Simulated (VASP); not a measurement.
# Mo2N in VASP: single point with PBE+D3(BJ)

Aim: the single point of Mo2N with PBE+D3(BJ).

All numbers are computed with VASP 6.6.1; they aren't measurements. Logs are shortened: lines on timing, memory, paths and dates and some standing lists are left out, and cuts for length are marked.

## (1) The cell of the first run

The cell holds a slab with vacuum, 3 atoms: a = 2.772 Å, b = 2.772 Å, c = 18.321 Å, α = 90.00°, β = 90.00°, γ = 120.00°.

## (2) Single point, PBE+D3(BJ)

The input, INCAR:

```
SYSTEM = Mo2N
ALGO     = Normal         ! electronic algorithm
DIPOL    = 0.5 0.5 0.295
EDIFF    = 1E-6           ! SCF threshold, eV
ENCUT    = 520            ! plane-wave cutoff, eV
GGA      = PE             ! functional
GGA_COMPAT= .False.      
IDIPOL   = 3            
ISIF     = 2              ! what is computed and relaxed
ISMEAR   = 0              ! smearing method
IVDW     = 12             ! dispersion correction
LASPH    = .True.         ! aspherical terms in the spheres
LCHARG   = .True.         ! write CHGCAR
LDIPOL   = .True.       
LELF     = .True.         ! ELF
LREAL    = .False.        ! projectors in reciprocal space
LVACPOTAV= .True.       
LVHAR    = .True.       
LWAVE    = .False.        ! write WAVECAR
NBANDS   = 24             ! bands
NELM     = 120            ! most SCF steps
NELMDL   = -8           
PREC     = Accurate       ! precision mode
SIGMA    = 0.1            ! smearing width, eV
```

The input, KPOINTS:

```
k-points
0
Gamma
  12 12 1
  0 0 0
```

The input, POSCAR:

```
Mo2N
1.0
    2.7716718173      0.0000000000      0.0000000000
   -1.3858359087      2.4003382048      0.0000000000
    0.0000000000      0.0000000000     18.3208735580
Mo N
2 1
Direct
    0.3333333333      0.6666666667      0.3723006731
    0.6666666667      0.3333333333      0.2183302006
    0.0000000000      0.0000000000      0.2953154369
```

Potentials or basis: VASP PAW PBE potentials, release 64 (Mo_sv, N).

The run is started by

```sh
cat potpaw_PBE.64/Mo_sv/POTCAR potpaw_PBE.64/N/POTCAR > POTCAR
mpirun -np 1 vasp_std > vasp.out
```

OUTCAR:

```text
SYSTEM = Mo2N
   EDIFF = 1E-6
   ENCUT = 520
   GGA = PE
   ISIF = 2
   ISMEAR = 0
   IVDW = 12
   LASPH = .True.
   LREAL = .False.
   NELM = 120
   NELMDL = -8
   PREC = Accurate
 IVDW          = 12

 ion  position               nearest neighbor table
   1  0.333  0.667  0.372-   3 2.13   3 2.13   3 2.13   2 3.24   2 3.24   2 3.24
   2  0.667  0.333  0.218-   3 2.13   3 2.13   3 2.13   1 3.24   1 3.24   1 3.24
   3  0.000  0.000  0.295-   1 2.13   1 2.13   1 2.13   2 2.13   2 2.13   2 2.13

  LATTYP: Found a hexagonal cell.
 ALAT       =     2.7716718173
 C/A-ratio  =     6.6100443219

  Lattice vectors:

 A1 = (   2.7716718173,   0.0000000000,   0.0000000000)
 A2 = (  -1.3858359087,   2.4003382048,   0.0000000000)
 A3 = (   0.0000000000,   0.0000000000,  18.3208735580)

Analysis of symmetry for initial positions (statically):
=====================================================================
 Subroutine PRICEL returns:
 Original cell was already a primitive cell.

 Routine SETGRP: Setting up the symmetry group for a
 hexagonal supercell.

 Subroutine GETGRP returns: Found 12 space group operations
 (whereof  6 operations were pure point group operations)
 out of a pool of 24 trial point group operations.

The static configuration has the point symmetry C_3v.
 The point group associated with its full space group is D_3d.

Analysis of symmetry for dynamics (positions and initial velocities):
=====================================================================
 Subroutine PRICEL returns:
 Original cell was already a primitive cell.

 Routine SETGRP: Setting up the symmetry group for a
 hexagonal supercell.

 Subroutine GETGRP returns: Found 12 space group operations
 (whereof  6 operations were pure point group operations)
 out of a pool of 24 trial point group operations.

The dynamic configuration has the point symmetry C_3v.
 The point group associated with its full space group is D_3d.

 Subroutine INISYM returns: Found 12 space group operations
 (whereof  6 operations are pure point group operations),
 and found     1 'primitive' translations

----------------------------------------------------------------------------------------

                                     Primitive cell

  volume of cell :     121.8879

  direct lattice vectors                    reciprocal lattice vectors
     2.771671817  0.000000000  0.000000000     0.360793076  0.208303979  0.000000000
    -1.385835909  2.400338205  0.000000000     0.000000000  0.416607959  0.000000000
     0.000000000  0.000000000 18.320873558     0.000000000  0.000000000  0.054582550

  length of vectors
     2.771671817  2.771671817 18.320873558     0.416607959  0.416607959  0.054582550

  position of ions in fractional coordinates (direct lattice)
     0.333333333  0.666666667  0.372300673
     0.666666667  0.333333333  0.218330201
     0.000000000  0.000000000  0.295315437

  ion indices of the primitive-cell ions
   primitive index   ion index
                 1           1
                 2           2
                 3           3

----------------------------------------------------------------------------------------

 KPOINTS: k-points

Automatic generation of k-mesh.
 Grid dimensions read from file:
 generate k-points for:   12   12    1

 Generating k-lattice:

  Cartesian coordinates                     Fractional coordinates (reciprocal lattice)
     0.030066090  0.017358665  0.000000000     0.083333333 -0.000000000  0.000000000
     0.000000000  0.034717330  0.000000000     0.000000000  0.083333333  0.000000000
     0.000000000  0.000000000  0.054582550     0.000000000  0.000000000  1.000000000

  Length of vectors
     0.034717330  0.034717330  0.054582550

  Shift w.r.t. Gamma in fractional coordinates (k-lattice)
     0.000000000  0.000000000  0.000000000

 Subroutine IBZKPT returns following result:
 ===========================================

 Found     19 irreducible k-points:

 Following reciprocal coordinates:
            Coordinates               Weight
  0.000000  0.000000  0.000000      1.000000
  0.083333  0.000000  0.000000      6.000000
  0.166667  0.000000  0.000000      6.000000
  0.250000  0.000000  0.000000      6.000000
  0.333333  0.000000  0.000000      6.000000
  0.416667  0.000000  0.000000      6.000000
[... 11 lines left out ...]
  0.333333  0.250000  0.000000     12.000000
  0.333333  0.333333  0.000000      2.000000
   k-points           NKPTS =     19   k-points in BZ     NKDIM =     19   number of bands    NBANDS=     24
   number of dos      NEDOS =    301   number of ions     NIONS =      3
   total plane-waves  NPLWV =  80640
   dimension x,y,z NGX =    24 NGY =   24 NGZ =  140
   dimension x,y,z NGXF=    48 NGYF=   48 NGZF=  280
   ions per type =               2   1
   NGX,Y,Z   is equivalent  to a cutoff of  14.40, 14.40, 12.70 a.u.
   NGXF,Y,Z  is equivalent  to a cutoff of  28.79, 28.79, 25.41 a.u.
 SYSTEM =  Mo2N
   PREC   = accura    normal or accurate (medium, high low for compatibility)
   ISTART =      0    job   : 0-new  1-cont  2-samecut
   ICHARG =      2    charge: 1-file 2-atom 10-const
   ISPIN  =      1    spin polarized calculation?
   LNONCOLLINEAR =      F non collinear calculations
   LSORBIT =      F    spin-orbit coupling
   LASPH  =      T    aspherical Exc in radial PAW
   ENCUT  =  520.0 eV  38.22 Ry    6.18 a.u.   5.15  5.15 34.06*2*pi/ulx,y,z
   NELM   =    120;   NELMIN=  2; NELMDL= -8     # of ELM steps
   EDIFF  = 0.1E-05   stopping-criterion for ELM
   LREAL  =      F    real-space projection
   EDIFFG = 0.1E-04   stopping-criterion for IOM
   NSW    =      0    number of steps for IOM
   IBRION =     -1    ionic relax: 0-MD 1-quasi-New 2-CG
   NFREE  =      0    steps in history (QN), initial steepest desc. (CG)
   ISIF   =      2    stress and relaxation
   ISYM   =      2    0-nonsym 1-usesym 2-fastsym
   POTIM  = 0.5000    time-step for ionic-motion
   TEBEG  =    0.0;   TEEND  =   0.0 temperature during run
   PSTRESS=    0.0 pullay stress
   NELECT =      33.0000    total number of electrons
   NUPDOWN=      -1.0000    fix difference up-down
   EMIN   =  10.00;   EMAX   =-10.00  energy-range for DOS
   EFERMI =   0.00;   METHOD = LEGACY
   ISMEAR =     0;   SIGMA  =   0.10  broadening in eV -4-tet -1-fermi 0-gaus
   EFERMI_NEDOS =   21; number of points for ismear=-14 and -15
   IALGO  =     38    algorithm
   IMIX   =      4    mixing-type and parameters
     AMIX     =   0.40;   BMIX     =  1.00
     AMIX_MAG =   1.60;   BMIX_MAG =  1.00
  volume/ion in A,a.u.               =      40.63       274.18
  Fermi-wavevector in a.u.,A,eV,Ry     =   1.059073  2.001358 15.260787  1.121636
  Thomas-Fermi vector in A             =   2.194406
   LORBIT       =      0    0 simple, 1 ext, 2 COOP (PROOUT), +10 PAW based schemes
   GGA     = PE    functional components
   LHFCALC =     F    Hartree Fock is set to
   AEXX    =    0.0000 exact exchange contribution
   IVDW    =    12    specifies the selected vdW correction
   LEPSILON=     F    determine dielectric tensor
   LRPA    =     F    only Hartree local field effects (RPA)
 non-spin polarized calculation
 Gauss-broadening in eV      SIGMA  =   0.10
  energy-cutoff  :      520.00
  volume of cell :      121.89
 maximum number of plane-waves:      3306
 NGX is ok and might be reduce to    24
   NGX = 11   NGY = 11   NGZ = 69

 dipolmoment           0.000000      0.000000      0.000017 electrons x Angstroem

 number of electron      33.0000000 magnetization

 dipolmoment           0.000000      0.000000     -0.000002 electrons x Angstroem

 Free energy of the ion-electron system (eV)
  ---------------------------------------------------
  ext. energy  EPLUGINS =         0.00000000
  ---------------------------------------------------
  free energy    TOTEN  =       -28.03131872 eV

  energy without entropy =      -28.01536799  energy(sigma->0) =      -28.02334335

 E-fermi :   0.2517     XC(G=0):  -5.0528

 val. band max:        0.2406255117   @ k =   0.1667   0.0833   0.0000
 cond. band min:       0.2762271290   @ k =   0.2500   0.2500   0.0000
 fundamental gap:      0.0356016173
 Fermi energy:         0.2516614282

 k-point     1 :       0.0000    0.0000    0.0000
  band No.  band energies     occupation
      1     -61.2570      2.00000
      2     -61.2303      2.00000
      3     -35.7115      2.00000
      4     -35.3853      2.00000
      5     -34.6142      2.00000
      6     -34.6142      2.00000
[... 16 lines left out ...]
     23       4.0603      0.00000
     24       4.0603      0.00000

 k-point     2 :       0.0833    0.0000    0.0000
  band No.  band energies     occupation
      1     -61.2439      2.00000
      2     -61.2180      2.00000
      3     -35.6923      2.00000
      4     -35.3751      2.00000
      5     -34.7034      2.00000
      6     -34.6898      2.00000
[... 16 lines left out ...]
     23       3.8581      0.00000
     24       4.1373      0.00000

 k-point     3 :       0.1667    0.0000    0.0000
  band No.  band energies     occupation
      1     -61.2078      2.00000
      2     -61.1843      2.00000
      3     -35.6401      2.00000
      4     -35.3482      2.00000
      5     -34.9416      2.00000
      6     -34.9195      2.00000
[... 16 lines left out ...]
     23       3.8232      0.00000
     24       4.3589      0.00000

 k-point     4 :       0.2500    0.0000    0.0000
  band No.  band energies     occupation
      1     -61.1580      2.00000
      2     -61.1382      2.00000
      3     -35.5756      2.00000
      4     -35.3185      2.00000
      5     -35.2490      2.00000
      6     -35.2176      2.00000
[... 16 lines left out ...]
     23       4.6332      0.00000
     24       4.7680      0.00000

 k-point     5 :       0.3333    0.0000    0.0000
  band No.  band energies     occupation
      1     -61.1072      2.00000
      2     -61.0920      2.00000
      3     -35.6223      2.00000
      4     -35.5435      2.00000
      5     -35.4075      2.00000
      6     -35.2777      2.00000
[... 16 lines left out ...]
     23       4.8129      0.00000
     24       5.9811      0.00000

 k-point     6 :       0.4167    0.0000    0.0000
  band No.  band energies     occupation
      1     -61.0690      2.00000
      2     -61.0585      2.00000
      3     -35.8120      2.00000
      4     -35.7503      2.00000
      5     -35.3746      2.00000
      6     -35.2611      2.00000
[... 16 lines left out ...]
     23       5.0382      0.00000
     24       7.2754      0.00000
[... 244 lines left out ...]
 k-point    16 :       0.4167    0.1667    0.0000
  band No.  band energies     occupation
      1     -61.0424      2.00000
      2     -61.0363      2.00000
      3     -35.7849      2.00000
      4     -35.7268      2.00000
      5     -35.3295      2.00000
      6     -35.2588      2.00000
[... 16 lines left out ...]
     23       8.2587      0.00000
     24       8.5372      0.00000

 k-point    17 :       0.2500    0.2500    0.0000
  band No.  band energies     occupation
      1     -61.0551      2.00000
      2     -61.0465      2.00000
      3     -35.6621      2.00000
      4     -35.6057      2.00000
      5     -35.3456      2.00000
      6     -35.2673      2.00000
[... 16 lines left out ...]
     23       6.7648      0.00000
     24       7.4923      0.00000

 k-point    18 :       0.3333    0.2500    0.0000
  band No.  band energies     occupation
      1     -61.0350      2.00000
      2     -61.0306      2.00000
      3     -35.6688      2.00000
      4     -35.6143      2.00000
      5     -35.3314      2.00000
      6     -35.3063      2.00000
[... 16 lines left out ...]
     23       8.4028      0.00000
     24       8.5873      0.00000

 k-point    19 :       0.3333    0.3333    0.0000
  band No.  band energies     occupation
      1     -61.0263      2.00000
      2     -61.0263      2.00000
      3     -35.5524      2.00000
      4     -35.4726      2.00000
      5     -35.4726      2.00000
      6     -35.4652      2.00000
[... 16 lines left out ...]
     23       9.1915      0.00000
     24       9.1915      0.00000

------------------------ aborting loop because EDIFF is reached ----------------------------------------

 Edisp (eV)   -1.02531

 E8    (eV) :    -0.4734

  FORCE on cell =-STRESS in cart. coord.  units (eV):
  Direction    XX          YY          ZZ          XY          YZ          ZX
  --------------------------------------------------------------------------------------
  -------------------------------------------------------------------------------------
  Total       0.23115     0.23115    -0.19185    -0.00000     0.00000     0.00000
  in kB       3.03842     3.03842    -2.52184    -0.00000     0.00000     0.00000
  external pressure =        1.19 kB  Pullay stress =        0.00 kB

 VOLUME and BASIS-vectors are now :
 -----------------------------------------------------------------------------
  energy-cutoff  :      520.00
  volume of cell :      121.89
      direct lattice vectors                 reciprocal lattice vectors
     2.771671817  0.000000000  0.000000000     0.360793076  0.208303979  0.000000000
    -1.385835909  2.400338205  0.000000000     0.000000000  0.416607959  0.000000000
     0.000000000  0.000000000 18.320873558     0.000000000  0.000000000  0.054582550

 POSITION                                       TOTAL-FORCE (eV/Angst)
 -----------------------------------------------------------------------------------
     -0.00000      1.60023      6.82087         0.000000      0.000000     -0.054451
      1.38584      0.80011      4.00000        -0.000000      0.000000      0.054451
      0.00000      0.00000      5.41044        -0.000000      0.000000     -0.000000
 -----------------------------------------------------------------------------------
    total drift:                               -0.000000     -0.000000     -0.000188

  FREE ENERGIE OF THE ION-ELECTRON SYSTEM (eV)
  ---------------------------------------------------
  free  energy   TOTEN  =       -29.0566282150 eV

  energy  without entropy=      -29.0406774930  energy(sigma->0) =      -29.04865285

 vacuum level on the upper side and lower side of the slab         5.372         5.372
```

Wall time 1.9 min (1 thread of Intel Xeon 8481C, shared host); peak memory 0.29 GiB.

What came out:

* Free energy: -29.0566 eV
* Largest force: 0.054 eV/Å
* Band gap on the k mesh: zero (an odd number of electrons rules out a gap without spin polarisation)
* Dispersion energy per atom: -0.342 eV

Forces in eV/Å, atoms in the order of the input:
```
Mo   0.000  0.000 -0.054
Mo   0.000  0.000  0.054
N    0.000  0.000  0.000
```

The gap in the log of VASP goes by the Fermi energy; the results here count the filled bands.